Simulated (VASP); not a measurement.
A run of VASP 6.6.1:

Contents of INCAR:

```
PREC     = Accurate       # precision mode
ENCUT    = 500            # plane-wave cutoff, eV
EDIFF    = 1E-7           # SCF threshold, eV
ISMEAR   = 0              # smearing method
SIGMA    = 0.01           # smearing width, eV
LREAL    = F              # projectors in reciprocal space
LASPH    = T              # aspherical terms in the spheres
NELM     = 120            # most SCF steps
ALGO     = Normal         # electronic algorithm
ISIF     = 3              # what is computed and relaxed
LWAVE    = F              # write WAVECAR
LCHARG   = F              # write CHGCAR
GGA      = CA             # functional
IBRION   = 2              # ionic algorithm
NSW      = 80             # ionic steps
EDIFFG   = -0.001         # ionic threshold
PSTRESS  = 60.0         
GGA_COMPAT= F            
NELMIN   = 4
```

KPOINTS

```
Automatic mesh
0
Gamma
  10 10 10
```

POSCAR

```
ZnSe
1.0
    0.0000000000      2.7184863105      2.7184863105
    2.7184863105      0.0000000000      2.7184863105
    2.7184863105      2.7184863105      0.0000000000
Zn Se
1 1
Direct
    0.0000000000      0.0000000000      0.0000000000
    0.7500000000      0.7500000000      0.7500000000
```

Potentials or basis: VASP PAW LDA potentials, release 64 (Zn, Se).

Run with:

```console
$ cat potpaw_LDA.64/Zn/POTCAR potpaw_LDA.64/Se/POTCAR > POTCAR
$ mpirun -np 1 vasp_std > vasp.out
```

Hardware: 1 thread of Intel Xeon 8481C, on a shared host.

How long does it take, and how much memory?

Wall time 86 s on 1 thread of Intel Xeon 8481C, with other jobs on the host, peak memory 0.16 GiB. Counts: scf iterations 49, k points 47, ion steps 7.
